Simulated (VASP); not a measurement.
A run of VASP 6.6.1 is set up as follows.

The input INCAR:

```
ALGO     = Normal         # electronic algorithm
EDIFF    = 1E-6           # SCF threshold, eV
ENCUT    = 600            # plane-wave cutoff, eV
GGA      = PE             # functional
GGA_COMPAT= False        
ISIF     = 2              # what is computed and relaxed
ISMEAR   = 0              # smearing method
LASPH    = True           # aspherical terms in the spheres
LCHARG   = False          # write CHGCAR
LREAL    = False          # projectors in reciprocal space
LWAVE    = False          # write WAVECAR
NBANDS   = 115            # bands
NELM     = 120            # most SCF steps
PREC     = Accurate       # precision mode
SIGMA    = 0.2            # smearing width, eV
```

Contents of KPOINTS:

```
k-points
0
Gamma
  4 3 3
```

Contents of POSCAR:

```
Ba2Tl5V3O12
1.0
    0.0000000000      0.0000000000      6.9212780000
    8.1542137957      0.0000000000      0.0000000000
   -4.0771068978      7.0617562949      0.0000000000
Ba V Tl O
2 3 5 12
Direct
    0.2355200000      0.0000000000      0.0000000000
    0.7644800000      0.0000000000      0.0000000000
    0.0000000000      0.5000000000      0.0000000000
    0.0000000000      0.0000000000      0.5000000000
    0.0000000000      0.5000000000      0.5000000000
    0.5000000000      0.5000000000      0.0000000000
    0.5000000000      0.0000000000      0.5000000000
    0.5000000000      0.5000000000      0.5000000000
    0.2248920000      0.3333333333      0.6666666667
    0.7751080000      0.6666666667      0.3333333333
    0.8144420000      0.3388990000      0.3433360000
    0.8144420000      0.6566640000      0.9955630000
    0.8144420000      0.0044370000      0.6611010000
    0.1855580000      0.3433360000      0.3388990000
    0.1855580000      0.9955630000      0.6566640000
    0.1855580000      0.6611010000      0.0044370000
    0.1855580000      0.6611010000      0.6566640000
    0.1855580000      0.3433360000      0.0044370000
    0.1855580000      0.9955630000      0.3388990000
    0.8144420000      0.6566640000      0.6611010000
    0.8144420000      0.0044370000      0.3433360000
    0.8144420000      0.3388990000      0.9955630000
```

Potentials or basis: VASP PAW PBE potentials, release 64 (Ba_sv, V_sv, Tl_d, O).

Launch:

```sh
$ cat potpaw_PBE.64/Ba_sv/POTCAR potpaw_PBE.64/V_sv/POTCAR potpaw_PBE.64/Tl_d/POTCAR potpaw_PBE.64/O/POTCAR > POTCAR
$ mpirun -np 1 vasp_std > vasp.out
```

Problem. Estimate the pressure.

Solution. 0.7 GPa.

Problem. Estimate the largest force.

Solution. 0.110 eV/Å.

Problem. What does it give for the band gap on the k mesh?

Solution. Zero (bands 98 and 99 overlap by 0.97 eV).

Forces in eV/Å, atoms in the order of the input:
```
Ba   0.000  0.000  0.110
Ba   0.000  0.000 -0.110
V    0.000  0.000  0.000
V    0.000  0.000  0.000
V    0.000  0.000  0.000
Tl   0.000  0.000  0.000
Tl   0.000  0.000  0.000
Tl   0.000  0.000  0.000
Tl   0.000  0.000 -0.016
Tl   0.000  0.000  0.016
O    0.030 -0.007 -0.014
O   -0.009  0.030 -0.014
O   -0.021 -0.022 -0.014
O   -0.021  0.022  0.014
O    0.030  0.007  0.014
O   -0.009 -0.030  0.014
O   -0.030  0.007  0.014
O    0.009 -0.030  0.014
O    0.021  0.022  0.014
O    0.021 -0.022 -0.014
O   -0.030 -0.007 -0.014
O    0.009  0.030 -0.014
```

Caveat: spin-orbit coupling is left out, which moves the levels of the heavy elements; the run has no spin polarisation; semilocal functionals often make such compounds metallic where correlation or magnetic order opens a gap, which also shifts bond lengths. With open d or f shells a metallic result of PBE can be an artefact of self-interaction; +U or a hybrid may open a gap.

Cost: a run of the PBE single point behind this (22 atoms in its input) took 16 min of wall time on one MPI rank of Intel Xeon 6975P-C (Granite Rapids). The host was shared with other jobs.
